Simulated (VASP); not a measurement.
MgI2, a slab with vacuum:

```xyz
3
Lattice="4.1888 0.0000 0.0000 -2.0944 3.6276 0.0000 0.0000 0.0000 30.4147" Properties=species:S:1:pos:R:3 pbc="T T T"
Mg    0.0000    0.0000    9.0000
I     0.0000    2.4184   10.6651
I     2.0944    1.2092    7.3349
```

Base run:

```yaml
Program: VASP 6.6.1
Functional: PBE
Potentials_or_basis: VASP PAW PBE potentials, release 64 (Mg, I)
Cutoff: 520 eV
k_mesh: 12 × 12 × 1
Occupations: gaussian, width 0.01 eV
Spin: no spin polarisation
```

Its results: band gap on the k mesh 3.66 eV, indirect (least direct gap 4.02 eV); largest force 0.059 eV/Å.

**Question.** The run is repeated on the same cell with these changes: functional from PBE to r2SCAN; further incar settings from ALGO = Normal; EDIFF = 1e-07; NBANDS = 15 to ALGO = Normal; EDIFF = 1e-06; NBANDS = 15. What comes out?

**Answer.** Band gap on the k mesh 4.27 eV, indirect (least direct gap 4.70 eV); largest force 0.021 eV/Å.

Caveats: spin-orbit coupling is left out, which moves the levels of the heavy elements; the PAW data sets were made with another functional, which shifts forces and pressure a little (some runs).

A k mesh can miss the band edges.

Wall time of the runs with 3 atoms in the input: PBE single point, 2.5 min; r2SCAN single point, 11 min. They ran on one MPI rank of AMD EPYC 7R13 (Zen 3). Launch command: `mpirun -np 1 vasp_std > vasp.out`. The times give a sense of scale, and aren't a controlled comparison. The hosts were shared with other jobs, which can slow a run.
